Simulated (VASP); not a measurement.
Wanted: the native input for a VASP 6.6.1 run.

* Task: dielectric tensor
* Functional: PBE
* Potentials or basis: VASP PAW PBE potentials, release 64 (Pb_d, S)
* Cutoff: 400 eV
* k mesh: 6 × 6 × 6
* Occupations: gaussian, width 0.01 eV
* Spin: no spin polarisation
* Dipole correction: no
* Further INCAR settings: ALGO = Normal; EDIFF = 1e-08

The structure of PbS lies in POSCAR:

```
PbS
1.0
    2.0637484146     -5.8692756833      0.0000000000
    2.0637484146      5.8692756833      0.0000000000
    0.0000000000      0.0000000000      4.2604423703
Pb S
2 2
Direct
    0.8722772600      0.1277227400      0.7500000000
    0.1277227400      0.8722772600      0.2500000000
    0.6436799886      0.3563200114      0.7500000000
    0.3563200114      0.6436799886      0.2500000000
```

These files were run (other wordings do the same):

INCAR

```
SYSTEM = PbS
PREC = Accurate
ENCUT = 400
EDIFF = 1E-8
ISMEAR = 0
SIGMA = 0.01
LREAL = .FALSE.
LASPH = .TRUE.
NELM = 120
ALGO = Normal
ISIF = 2
LWAVE = .FALSE.
LCHARG = .FALSE.
GGA = PE
LEPSILON = .TRUE.
GGA_COMPAT = .FALSE.
```

KPOINTS

```
Automatic mesh
0
G
  6 6 6
  0 0 0
```

Potentials or basis: VASP PAW PBE potentials, release 64 (Pb_d, S).

Launch:

```sh
$ cat potpaw_PBE.64/Pb_d/POTCAR potpaw_PBE.64/S/POTCAR > POTCAR
$ mpirun -np 1 vasp_std > vasp.out
```

Results of the run:

- Band gap on the k mesh: 1.17 eV (least direct gap 1.32 eV)
- Electronic dielectric tensor (diagonal): 14.17, 10.59, 15.88
- Born charges (mean of the diagonal): Pb +3.96; S -3.96 e

Caveat: spin-orbit coupling is left out, which moves the levels of the heavy elements.

It took 40 min on 1 thread of Intel Xeon 8259CL (shared host), peak memory 0.42 GiB.
